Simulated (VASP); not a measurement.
# NaScSe2 (P1) in VASP: notebook

NaScSe2 is run at these levels: PBEsol; tasks: single point.

Everything below comes from runs of VASP 6.6.1. Logs are shortened: lines on timing, memory, paths and dates and some standing lists are left out, and cuts for length are marked.

## Step 1: The cell of the first run

The typed cell holds 16 atoms: a = 8.008 Å, b = 8.008 Å, c = 5.427 Å, α = 90.00°, β = 90.00°, γ = 90.00°.

## Step 2: Single point, PBEsol

The input, INCAR:

```
SYSTEM = NaScSe2
ALGO = Normal
EDIFF = 1E-7
ENCUT = 520
GGA = PS
ISIF = 2
ISMEAR = -1
LASPH = .TRUE.
LCHARG = .FALSE.
LREAL = Auto
LWAVE = .FALSE.
NBANDS = 74
NELM = 80
PREC = Accurate
SIGMA = 0.19
```

The input, KPOINTS:

```
k-points
0
G
  2 2 2
  0 0 0
```

The input, POSCAR:

```
NaScSe2
1.0
    8.0082560000      0.0000000000      0.0000000000
    0.0000000000      8.0082560000      0.0000000000
    0.0000000000      0.0000000000      5.4269190000
Na Se Sc
4 8 4
Direct
   -0.0108188350     -0.0074484382      0.0098980656
   -0.0081654483      0.4830820843     -0.0135962965
    0.5309729110     -0.0022525504      0.0004544015
    0.4959092217      0.5254762086      0.0020573368
   -0.0001942995      0.0117708525      0.5274795883
    0.2546869131      0.2339340800      0.0208763020
    0.0004921171      0.4765871620      0.4890371498
    0.2520425171      0.7566962145     -0.0110482578
    0.4814834840     -0.0058793076      0.4976796226
    0.7454716732      0.2585961288     -0.0059503376
    0.4995231171      0.5028772806      0.4916452595
    0.7588469949      0.7586455778      0.0115677054
    0.2348294061      0.2629182933      0.4882648884
    0.2564180016      0.7484623369      0.4898670866
    0.7487436715      0.2537542506      0.4926121064
    0.7441507864      0.7447966199      0.4870422794
```

Potentials or basis: VASP PAW PBE potentials, release 64 (Na_pv, Se, Sc_sv).

Launch:

```console
$ cat potpaw_PBE.64/Na_pv/POTCAR potpaw_PBE.64/Se/POTCAR potpaw_PBE.64/Sc_sv/POTCAR > POTCAR
$ mpirun -np 1 vasp_std > vasp.out
```

OUTCAR:

```text
SYSTEM = NaScSe2
   EDIFF = 1E-7
   ENCUT = 520
   GGA = PS
   ISIF = 2
   ISMEAR = -1
   LASPH = .TRUE.
   LREAL = Auto
   NELM = 80
   PREC = Accurate

 ion  position               nearest neighbor table
   1  0.989  0.993  0.010-   5 2.62  12 2.63
   2  0.992  0.483  0.986-  10 2.67   7 2.70   7 2.73
   3  0.531  0.998  0.000-  12 2.65  10 2.70   9 2.73   9 2.76
   4  0.496  0.525  0.002-  11 2.66   8 2.69  11 2.78
   5  1.000  0.012  0.527-   1 2.62  13 2.76  15 2.80  14 2.95  16 2.97
   6  0.255  0.234  0.021-  13 2.55  13 2.90
   7  0.000  0.477  0.489-  13 2.54  15 2.69   2 2.70   2 2.73  16 2.97  14 2.99
   8  0.252  0.757  0.989-   4 2.69  14 2.71  14 2.72
   9  0.481  0.994  0.498-  14 2.67   3 2.73   3 2.76  16 2.90  13 2.92  15 2.98
  10  0.745  0.259  0.994-   2 2.67   3 2.70  15 2.71  15 2.72
  11  0.500  0.503  0.492-   4 2.66  16 2.76  14 2.77   4 2.78  15 2.82  13 2.86
  12  0.759  0.759  0.012-  16 2.59   1 2.63   3 2.65  16 2.85
  13  0.235  0.263  0.488-   7 2.54   6 2.55   5 2.76  11 2.86   6 2.90   9 2.92
  14  0.256  0.748  0.490-   9 2.67   8 2.71   8 2.72  11 2.77   5 2.95   7 2.99
  15  0.749  0.254  0.493-   7 2.69  10 2.71  10 2.72   5 2.80  11 2.82   9 2.98
  16  0.744  0.745  0.487-  12 2.59  11 2.76  12 2.85   9 2.90   5 2.97   7 2.97

  LATTYP: Found a simple tetragonal cell.
 ALAT       =     8.0082560000
 C/A-ratio  =     0.6776655242

  Lattice vectors:

 A1 = (   8.0082560000,   0.0000000000,   0.0000000000)
 A2 = (   0.0000000000,   8.0082560000,   0.0000000000)
 A3 = (   0.0000000000,   0.0000000000,   5.4269190000)

Analysis of symmetry for initial positions (statically):
=====================================================================
 Subroutine PRICEL returns:
 Original cell was already a primitive cell.

 Routine SETGRP: Setting up the symmetry group for a
 simple tetragonal supercell.

 Subroutine GETGRP returns: Found  1 space group operations
 (whereof  1 operations were pure point group operations)
 out of a pool of 16 trial point group operations.

The static configuration has the point symmetry C_1 .

Analysis of symmetry for dynamics (positions and initial velocities):
=====================================================================
 Subroutine PRICEL returns:
 Original cell was already a primitive cell.

 Routine SETGRP: Setting up the symmetry group for a
 simple tetragonal supercell.

 Subroutine GETGRP returns: Found  1 space group operations
[... 119 lines left out ...]
   NFREE  =      0    steps in history (QN), initial steepest desc. (CG)
   ISIF   =      2    stress and relaxation
   ISYM   =      2    0-nonsym 1-usesym 2-fastsym
   POTIM  = 0.5000    time-step for ionic-motion
   TEBEG  =    0.0;   TEEND  =   0.0 temperature during run
   PSTRESS=    0.0 pullay stress
   NELECT =     120.0000    total number of electrons
   NUPDOWN=      -1.0000    fix difference up-down
   EMIN   =  10.00;   EMAX   =-10.00  energy-range for DOS
   EFERMI =   0.00;   METHOD = LEGACY
   ISMEAR =    -1;   SIGMA  =   0.19  broadening in eV -4-tet -1-fermi 0-gaus
   EFERMI_NEDOS =   21; number of points for ismear=-14 and -15
   IALGO  =     38    algorithm
   IMIX   =      4    mixing-type and parameters
     AMIX     =   0.40;   BMIX     =  1.00
     AMIX_MAG =   1.60;   BMIX_MAG =  1.00
  volume/ion in A,a.u.               =      21.75       146.79
  Fermi-wavevector in a.u.,A,eV,Ry     =   1.147957  2.169324 17.929819  1.317805
  Thomas-Fermi vector in A             =   2.284634
   LORBIT       =      0    0 simple, 1 ext, 2 COOP (PROOUT), +10 PAW based schemes
   GGA     = PS    functional components
   LHFCALC =     F    Hartree Fock is set to
   AEXX    =    0.0000 exact exchange contribution
   IVDW    =     0    specifies the selected vdW correction
   LEPSILON=     F    determine dielectric tensor
   LRPA    =     F    only Hartree local field effects (RPA)
 non-spin polarized calculation
  energy-cutoff  :      520.00
  volume of cell :      348.04
 maximum number of plane-waves:      9404
 NGX is ok and might be reduce to    60
   NGX = 29   NGY = 29   NGZ = 21

 number of electron     119.9999971 magnetization

 Free energy of the ion-electron system (eV)
  ---------------------------------------------------
  ext. energy  EPLUGINS =         0.00000000
  ---------------------------------------------------
  free energy    TOTEN  =       -83.99279221 eV

  energy without entropy =      -83.59743801  energy(sigma->0) =      -83.79511511

 E-fermi :   3.2183     XC(G=0):  -9.6767

 val. band max:        3.1604352334   @ k =   0.0000   0.0000   0.0000
 cond. band min:       3.7058565905   @ k =   0.0000   0.0000   0.0000
 fundamental gap:      0.5454213571
 Fermi energy:         3.2182607001

 k-point     1 :       0.0000    0.0000    0.0000
  band No.  band energies     occupation
      1     -47.1409      2.00000
      2     -47.0268      2.00000
      3     -47.0063      2.00000
      4     -46.6788      2.00000
      5     -25.8541      2.00000
      6     -25.8341      2.00000
[... 589 lines left out ...]
     71       5.2788      0.00004
     72       5.3069      0.00003
 [bands above 72 left out]

------------------------ aborting loop because EDIFF is reached ----------------------------------------

  FORCE on cell =-STRESS in cart. coord.  units (eV):
  Direction    XX          YY          ZZ          XY          YZ          ZX
  --------------------------------------------------------------------------------------
  -------------------------------------------------------------------------------------
  Total       -1.1351987     -1.2195906      2.0332021     -0.0743396     -0.1995742     -0.2886636
  in kB       -5.2258053     -5.6142975      9.3596994     -0.3422172     -0.9187252     -1.3288420
  external PRESSURE =      -0.4934678 kB  Pullay stress =       0.0000000 kB

 VOLUME and BASIS-vectors are now :
 -----------------------------------------------------------------------------
  energy-cutoff  :      520.00
  volume of cell :      348.04
      direct lattice vectors                 reciprocal lattice vectors
     8.008256000  0.000000000  0.000000000     0.124871133  0.000000000  0.000000000
     0.000000000  8.008256000  0.000000000     0.000000000  0.124871133  0.000000000
     0.000000000  0.000000000  5.426919000     0.000000000  0.000000000  0.184266616

 POSITION                                       TOTAL-FORCE (eV/Angst)
 -----------------------------------------------------------------------------------
      7.92162      7.94861      0.05372         0.365952      0.388210      0.421943
      7.94286      3.86865      5.35313         0.408047      0.394158      0.112469
      4.25217      7.99022      0.00247        -0.658826      0.153444     -0.090341
      3.97137      4.20815      0.01117         0.098975     -0.490828     -0.280386
      8.00670      0.09426      2.86259        -0.286239     -0.352932     -0.632958
      2.03960      1.87340      0.11329         0.237973      0.229327     -0.395716
[... 8 lines left out ...]
      5.99613      2.03213      2.67337        -0.021722     -0.462653      0.011700
      5.95935      5.96452      2.64314        -0.155384      0.254708      0.082273
 -----------------------------------------------------------------------------------
    total drift:                               -0.002512     -0.004084     -0.003681

  FREE ENERGIE OF THE ION-ELECTRON SYSTEM (eV)
  ---------------------------------------------------
  free  energy   TOTEN  =       -83.9927922101 eV

  energy  without entropy=      -83.5974380148  energy(sigma->0) =      -83.79511511
```

OSZICAR:

```text
N       E                     dE             d eps       ncg     rms          rms(c)
DAV:   1     0.189740689377E+04    0.18974E+04   -0.51161E+04  1184   0.166E+03
DAV:   2     0.206814601117E+03   -0.16906E+04   -0.16627E+04  1288   0.582E+02
DAV:   3    -0.699024630285E+02   -0.27672E+03   -0.26249E+03  1818   0.237E+02
DAV:   4    -0.959289409405E+02   -0.26026E+02   -0.25819E+02  1856   0.748E+01
[... 15 lines left out ...]
DAV:  20    -0.839927916648E+02   -0.24539E-06   -0.23717E-06   928   0.907E-04    0.174E-04
DAV:  21    -0.839927918465E+02   -0.18163E-06   -0.18660E-06   904   0.797E-04    0.135E-04
DAV:  22    -0.839927919962E+02   -0.14976E-06   -0.14834E-06   896   0.417E-04    0.452E-05
DAV:  23    -0.839927921147E+02   -0.11847E-06   -0.11845E-06   880   0.367E-04    0.705E-05
DAV:  24    -0.839927922101E+02   -0.95413E-07   -0.94026E-07   864   0.267E-04
   1 F= -.83992792E+02 E0= -.83795115E+02  d E =-.395354E+00
```

Wall time 19 min (1 thread of Intel Xeon 8259CL, shared host); peak memory 0.43 GiB.

Results:

- Free energy: -83.9928 eV
- Pressure: 0.0 GPa
- Largest force: 1.269 eV/Å
- Band gap on the k mesh: 0.11 eV (least direct gap 0.14 eV)

Forces on the atoms (eV/Å):
```
Na   0.366  0.388  0.422
Na   0.408  0.394  0.112
Na  -0.659  0.153 -0.090
Na   0.099 -0.491 -0.280
Se  -0.286 -0.353 -0.633
Se   0.238  0.229 -0.396
Se  -0.476  1.175  0.058
Se  -0.460 -0.052  0.110
Se   0.634 -0.024  0.114
Se  -0.288 -0.030  0.061
Se   0.005  0.040  0.405
Se   0.160 -0.713 -0.133
Sc   0.448 -0.733  0.130
Sc  -0.010  0.224  0.025
Sc  -0.022 -0.463  0.012
Sc  -0.155  0.255  0.082
```

Stress tensor (GPa, compression positive):
```
-0.52 -0.03 -0.13
-0.03 -0.56 -0.09
-0.13 -0.09  0.94
```

Caveat: the k points lie up to 0.58 Å⁻¹ apart; the smearing spreads over this small gap; the atoms stand as in a frame of molecular dynamics; semilocal functionals underestimate gaps, and a narrow one can read as zero; the PAW data sets were made with another functional, which shifts forces and pressure a little. A k mesh can miss the band edges.

## Step 3: Single point, PBEsol

This run uses another cell than the first one, of 21.83 Å³/atom.

The input, INCAR:

```
ALGO = Normal
EDIFF = 1E-7
ENCUT = 520
GGA = PS
ISIF = 2
ISMEAR = -1
LASPH = T
LCHARG = F
LREAL = Auto
LWAVE = F
NBANDS = 74
NELM = 100
PREC = Accurate
SIGMA = 0.19
```

The input, KPOINTS:

```
k-points
0
Gamma
  2 2 2
```

The input, POSCAR:

```
NaScSe2
1.0
    8.0180540000      0.0000000000      0.0000000000
    0.0000000000      8.0180540000      0.0000000000
    0.0000000000      0.0000000000      5.4335590000
Na Se Sc
4 8 4
Direct
   -0.0252522620     -0.0079531767      0.0098741911
   -0.0042860774      0.4725857421     -0.0268071075
    0.5468891828     -0.0040003472      0.0025289134
    0.4890011965      0.5369305320     -0.0087662617
   -0.0049079240      0.0297477418      0.5571109102
    0.2579023539      0.2112601137      0.0300374027
   -0.0019292711      0.4578448836      0.4884071379
    0.2557114232      0.7608117880     -0.0192012270
    0.4685318907     -0.0163363829      0.4902716617
    0.7375800911      0.2590497644     -0.0094650670
    0.4999724372      0.5007817358      0.4873985909
    0.7692196885      0.7665860070      0.0239069825
    0.2244245299      0.2693869360      0.4612945217
    0.2615050984      0.7475290139      0.4822623625
    0.7476211809      0.2537039536      0.4851450035
    0.7360517901      0.7361463268      0.4663505080
```

Potentials or basis: VASP PAW PBE potentials, release 64 (Na_pv, Se, Sc_sv).

Launch:

```console
$ cat potpaw_PBE.64/Na_pv/POTCAR potpaw_PBE.64/Se/POTCAR potpaw_PBE.64/Sc_sv/POTCAR > POTCAR
$ mpirun -np 1 vasp_std > vasp.out
```

Wall time 18 min (1 thread of Intel Xeon 8259CL, shared host); peak memory 0.43 GiB.

Results (log left out):

```yaml
Free_energy: -82.5643 eV
Pressure: 2.4 GPa
Largest_force: 3.121 eV/Å
Band_gap_on_the_k_mesh: 0.30 eV (least direct gap 0.36 eV)
```

Forces on the atoms (eV/Å):
```
Na   1.053  0.841  1.183
Na   0.417  0.420  0.452
Na  -1.116  0.114 -0.318
Na   0.405 -0.776 -0.091
Se  -0.298 -0.759 -1.693
Se   0.176  0.558 -1.231
Se  -1.436  2.763 -0.201
Se  -0.944  0.000  0.189
Se   1.200  0.261  0.352
Se  -0.255  0.371  0.144
Se  -0.152  0.029  0.244
Se  -0.218 -1.763 -0.759
Sc   1.636 -1.797  0.882
Sc  -0.221  0.073  0.038
Sc  -0.110 -0.737 -0.005
Sc  -0.137  0.401  0.814
```

Stress tensor (GPa, compression positive):
```
 2.12 -0.03 -0.63
-0.03  2.23 -0.18
-0.63 -0.18  2.93
```

Levels at points of the mesh, in eV from the valence-band top:
| k point | band 56 | band 57 | band 58 | band 59 | band 60 | band 61 | band 62 | band 63 | band 64 | band 65 |
| --- | --- | --- | --- | --- | --- | --- | --- | --- | --- | --- |
| (0.00, 0.00, 0.00) | -0.52 | -0.48 | -0.33 | -0.11 | 0.00 | 0.36 | 0.90 | 1.13 | 1.46 | 1.67 |
| (0.50, 0.00, 0.00) | -1.02 | -0.85 | -0.70 | -0.52 | -0.08 | 0.94 | 1.22 | 1.30 | 1.35 | 1.47 |
| (0.00, 0.50, 0.00) | -1.11 | -0.81 | -0.56 | -0.44 | -0.17 | 0.94 | 1.11 | 1.43 | 1.46 | 1.53 |
| (0.50, 0.50, 0.00) | -1.05 | -0.84 | -0.69 | -0.62 | -0.56 | 1.08 | 1.11 | 1.39 | 1.40 | 1.52 |
| (0.00, 0.00, 0.50) | -0.95 | -0.62 | -0.45 | -0.35 | -0.27 | 0.30 | 1.41 | 2.05 | 2.10 | 2.12 |
| (0.50, 0.00, 0.50) | -0.95 | -0.88 | -0.52 | -0.40 | -0.22 | 0.93 | 1.26 | 2.02 | 2.12 | 2.18 |
| (0.00, 0.50, 0.50) | -0.89 | -0.77 | -0.66 | -0.42 | -0.36 | 0.95 | 1.46 | 2.06 | 2.19 | 2.20 |
| (0.50, 0.50, 0.50) | -1.60 | -0.59 | -0.38 | -0.25 | -0.15 | 1.38 | 1.71 | 1.83 | 1.94 | 2.01 |

Caveat: the k points lie up to 0.58 Å⁻¹ apart; the atoms stand as in a frame of molecular dynamics; semilocal functionals underestimate gaps, and a narrow one can read as zero; the PAW data sets were made with another functional, which shifts forces and pressure a little. A k mesh can miss the band edges.

The gap in the log of VASP goes by the Fermi energy; the results here count the filled bands.